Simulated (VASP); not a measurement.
# GaP (F-43m) in VASP: vibrations by perturbation theory with PBE

Aim: the vibrations by perturbation theory of GaP with PBE.

Program: VASP 6.6.1. These are calculated values, not measurements. Logs are shortened: lines on timing, memory, paths and dates and some standing lists are left out, and cuts for length are marked.

## Step 1: The cell of the first run

The structure is cubic, space group F-43m (No. 216). Conventional cell: a = 5.507 Å, b = 5.507 Å, c = 5.507 Å, α = 90.00°, β = 90.00°, γ = 90.00°. Ga (site symmetry -43m) has 4 P at 2.38 Å within 3.1 Å. Within 3.1 Å of P (site symmetry -43m) lie 4 Ga at 2.38 Å.

## Step 2: Vibrations by perturbation theory, PBE

INCAR

```
SYSTEM = GaP
  PREC = Accurate
  ENCUT = 500
  EDIFF = 1E-8
  ISMEAR = 0
  SIGMA = 0.01
  LREAL = .FALSE.
  LASPH = .TRUE.
  NELM = 120
  ALGO = Normal
  ISIF = 2
  LWAVE = .FALSE.
  LCHARG = .TRUE.
  GGA = PE
  IBRION = 8
  NSW = 1
  GGA_COMPAT = .FALSE.
```

KPOINTS

```
Automatic mesh
0
G
  8 8 8
  0 0 0
```

POSCAR

```
GaP
1.0
    0.0000000000      2.7532528528      2.7532528528
    2.7532528528      0.0000000000      2.7532528528
    2.7532528528      2.7532528528      0.0000000000
Ga P
1 1
Direct
    0.0000000000      0.0000000000      0.0000000000
    0.7500000000      0.7500000000      0.7500000000
```

Potentials or basis: VASP PAW PBE potentials, release 64 (Ga_d, P).

Started as:

```
$ cat potpaw_PBE.64/Ga_d/POTCAR potpaw_PBE.64/P/POTCAR > POTCAR
$ mpirun -np 1 vasp_std > vasp.out
```

OUTCAR:

```text
SYSTEM = GaP
   PREC = Accurate
   ENCUT = 500
   EDIFF = 1E-8
   ISMEAR = 0
   LREAL = .FALSE.
   LASPH = .TRUE.
   NELM = 120
   ISIF = 2
   GGA = PE
   IBRION = 8
   NSW = 1

 ion  position               nearest neighbor table
   1  0.000  0.000  0.000-   2 2.38   2 2.38   2 2.38   2 2.38
   2  0.750  0.750  0.750-   1 2.38   1 2.38   1 2.38   1 2.38

  LATTYP: Found a face centered cubic cell.
 ALAT       =     5.5065057056

  Lattice vectors:

 A1 = (   0.0000000000,   2.7532528528,   2.7532528528)
 A2 = (   2.7532528528,   0.0000000000,   2.7532528528)
 A3 = (   2.7532528528,   2.7532528528,   0.0000000000)

Analysis of symmetry for initial positions (statically):
=====================================================================
 Subroutine PRICEL returns:
 Original cell was already a primitive cell.

 Routine SETGRP: Setting up the symmetry group for a
 face centered cubic supercell.

 Subroutine GETGRP returns: Found 24 space group operations
 (whereof 24 operations were pure point group operations)
 out of a pool of 48 trial point group operations.

The static configuration has the point symmetry T_d .

Analysis of symmetry for dynamics (positions and initial velocities):
=====================================================================
 Subroutine PRICEL returns:
 Original cell was already a primitive cell.

 Routine SETGRP: Setting up the symmetry group for a
 face centered cubic supercell.

 Subroutine GETGRP returns: Found 24 space group operations
 (whereof 24 operations were pure point group operations)
 out of a pool of 48 trial point group operations.

The dynamic configuration has the point symmetry T_d .

 Subroutine INISYM returns: Found 24 space group operations
 (whereof 24 operations are pure point group operations),
 and found     1 'primitive' translations

----------------------------------------------------------------------------------------

                                     Primitive cell

  volume of cell :      41.7415

  direct lattice vectors                    reciprocal lattice vectors
     0.000000000  2.753252853  2.753252853    -0.181603371  0.181603371  0.181603371
     2.753252853  0.000000000  2.753252853     0.181603371 -0.181603371  0.181603371
     2.753252853  2.753252853  0.000000000     0.181603371  0.181603371 -0.181603371

  length of vectors
     3.893687525  3.893687525  3.893687525     0.314546266  0.314546266  0.314546266

  position of ions in fractional coordinates (direct lattice)
     0.000000000  0.000000000  0.000000000
     0.750000000  0.750000000  0.750000000

  ion indices of the primitive-cell ions
   primitive index   ion index
                 1           1
                 2           2

----------------------------------------------------------------------------------------

 KPOINTS: Automatic mesh

Automatic generation of k-mesh.
 Grid dimensions read from file:
 generate k-points for:    8    8    8

 Generating k-lattice:

  Cartesian coordinates                     Fractional coordinates (reciprocal lattice)
    -0.022700421  0.022700421  0.022700421     0.125000000  0.000000000  0.000000000
     0.022700421 -0.022700421  0.022700421     0.000000000  0.125000000  0.000000000
     0.022700421  0.022700421 -0.022700421     0.000000000  0.000000000  0.125000000

  Length of vectors
     0.039318283  0.039318283  0.039318283

  Shift w.r.t. Gamma in fractional coordinates (k-lattice)
     0.000000000  0.000000000  0.000000000

[... 77 lines left out ...]
   AEXX    =    0.0000 exact exchange contribution
   IVDW    =     0    specifies the selected vdW correction
   LEPSILON=     F    determine dielectric tensor
   LRPA    =     F    only Hartree local field effects (RPA)
 non-spin polarized calculation
 Gauss-broadening in eV      SIGMA  =   0.01
  energy-cutoff  :      500.00
  volume of cell :       41.74
 maximum number of plane-waves:      1068
   NGX = 15   NGY = 15   NGZ = 15

--------------------------------------- Ionic step        1  -------------------------------------------

 number of electron      18.0000009 magnetization

 Free energy of the ion-electron system (eV)
  ---------------------------------------------------
  ext. energy  EPLUGINS =         0.00000000
  ---------------------------------------------------
  free energy    TOTEN  =        -9.12545760 eV

  energy without entropy =       -9.12545760  energy(sigma->0) =       -9.12545760

 E-fermi :   4.4442     XC(G=0):  -9.6937

 val. band max:        4.3446049953   @ k =   0.0000   0.0000   0.0000
 cond. band min:       5.9182457895   @ k =   0.0000   0.0000   0.0000
 fundamental gap:      1.5736407943
 Fermi energy:         4.4442484934

 k-point     1 :       0.0000    0.0000    0.0000
  band No.  band energies     occupation
      1     -10.1585      2.00000
      2     -10.1585      2.00000
      3     -10.1585      2.00000
      4     -10.0679      2.00000
      5     -10.0679      2.00000
      6      -7.9208      2.00000
      7       4.3446      2.00000
      8       4.3446      2.00000
      9       4.3446      2.00000
     10       5.9182      0.00000
     11       8.2402      0.00000
     12       8.2402      0.00000
     13       8.2402      0.00000
[... 354 lines left out ...]
  band No.  band energies     occupation
      1     -10.2369      2.00000
      2     -10.1305      2.00000
      3     -10.1197      2.00000
      4     -10.0723      2.00000
      5     -10.0613      2.00000
      6      -5.5654      2.00000
      7      -1.9260      2.00000
      8       1.2626      2.00000
      9       2.4927      2.00000
     10       7.7102      0.00000
     11       8.6636      0.00000
     12      10.7152      0.00000
     13      12.1778      0.00000

 [... further k-points ...]
[... 5 lines left out ...]
  --------------------------------------------------------------------------------------
  -------------------------------------------------------------------------------------
  Total       -0.0106902     -0.0106902     -0.0106902      0.0000000      0.0000000      0.0000000
  in kB       -0.4103241     -0.4103241     -0.4103241      0.0000000      0.0000000      0.0000000
  external PRESSURE =      -0.4103241 kB  Pullay stress =       0.0000000 kB

 VOLUME and BASIS-vectors are now :
 -----------------------------------------------------------------------------
  energy-cutoff  :      500.00
  volume of cell :       41.74
      direct lattice vectors                 reciprocal lattice vectors
     0.000000000  2.753252853  2.753252853    -0.181603371  0.181603371  0.181603371
     2.753252853  0.000000000  2.753252853     0.181603371 -0.181603371  0.181603371
     2.753252853  2.753252853  0.000000000     0.181603371  0.181603371 -0.181603371

 POSITION                                       TOTAL-FORCE (eV/Angst)
 -----------------------------------------------------------------------------------
      0.00000      0.00000      0.00000        -0.000000      0.000000      0.000000
      4.12988      4.12988      4.12988         0.000000     -0.000000     -0.000000
 -----------------------------------------------------------------------------------
    total drift:                               -0.000001     -0.000001     -0.000001

  FREE ENERGIE OF THE ION-ELECTRON SYSTEM (eV)
  ---------------------------------------------------
  free  energy   TOTEN  =        -9.1254576027 eV

  energy  without entropy=       -9.1254576027  energy(sigma->0) =       -9.12545760

[... ionic steps 2 to 3 ...]

--------------------------------------- Ionic step        4  -------------------------------------------

------------------------ aborting loop because EDIFF is reached ----------------------------------------

[... ionic steps 5 to 6 ...]

--------------------------------------- Ionic step        7  -------------------------------------------

 Free energy of the ion-electron system (eV)
  ---------------------------------------------------
  ---------------------------------------------------
  free energy    TOTEN  =        -0.04780773 eV

  energy without entropy =       -0.04780773

------------------------ aborting loop because EDIFF is reached ----------------------------------------

 INTERNAL STRAIN TENSOR  FOR ION    2  DIRECTION 1   (eV/Angst):
 -----------------------------------------------------------------------------
    -0.00935  0.00000  0.00000
     0.00000  0.00680  6.27018
     0.00000  6.27018  0.00680

 INTERNAL STRAIN TENSOR FOR ION    2 for displacements in x,y,z  (eV/Angst):
          X           Y           Z          XY          YZ          ZX
  --------------------------------------------------------------------------------
  x    -0.00000     0.00000     0.00000     0.00000     6.27018     0.00000
  y     0.00000     0.00000     0.00000     0.00000     0.00000     6.27018
  z     0.00000     0.00000    -0.00000     6.27018     0.00000     0.00000

 SECOND DERIVATIVES (NOT SYMMETRIZED)
 ------------------------------------
               1X          1Y          1Z          2X          2Y          2Z
  1X    -9.313547    0.000000    0.000000    9.313547   -0.000000   -0.000000
  1Y     0.000000   -9.313547    0.000000   -0.000000    9.313547   -0.000000
  1Z     0.000000    0.000000   -9.313547   -0.000000   -0.000000    9.313547
  2X     9.308661    0.000000    0.000000   -9.308661    0.000000    0.000000
  2Y     0.000000    9.308661    0.000000    0.000000   -9.308661    0.000000
  2Z     0.000000    0.000000    9.308661    0.000000    0.000000   -9.308661

 Eigenvectors and eigenvalues of the dynamical matrix
 ----------------------------------------------------

   1 f  =   10.300326 THz    64.718858 2PiTHz  343.581897 cm-1    42.598707 meV
             X         Y         Z           dx          dy          dz
      0.000000  0.000000  0.000000    -0.554714    0.000000   -0.000000
      4.129879  4.129879  4.129879     0.832041    0.000000   -0.000000
[... 21 lines left out ...]
   6 f/i=    0.001247 THz     0.007838 2PiTHz    0.041612 cm-1     0.005159 meV
             X         Y         Z           dx          dy          dz
      0.000000  0.000000  0.000000     0.000000    0.244703    0.795244
      4.129879  4.129879  4.129879     0.000000    0.163141    0.530182

--------------------------------------------------------------------------------------------------------

 ELASTIC MODULI CONTR FROM IONIC RELAXATION (kBar)
 Direction    XX          YY          ZZ          XY          YZ          ZX
 --------------------------------------------------------------------------------
 XX          -0.0000     -0.0000      0.0000     -0.0000      0.0000     -0.0000
 YY          -0.0000     -0.0000     -0.0000     -0.0000     -0.0000     -0.0000
 ZZ           0.0000     -0.0000     -0.0000      0.0000     -0.0000     -0.0000
 XY          -0.0000     -0.0000      0.0000   -160.5522      0.0000     -0.0000
 YZ           0.0000     -0.0000     -0.0000      0.0000   -160.5522      0.0000
 ZX          -0.0000     -0.0000     -0.0000     -0.0000      0.0000   -160.5522
 --------------------------------------------------------------------------------
```

It took 3.6 min on 1 thread of Intel Xeon 8481C, shared host; peak memory 0.26 GiB.

Results:

| Item | Value |
| --- | --- |
| Highest phonon frequency at Γ, LO-TO splitting left out | 344 cm⁻¹ |

Phonon frequencies in cm⁻¹ (negative: imaginary):
```
              q point        frequencies
(0.000, 0.000, 0.000)  0 0 0 344 344 344
```
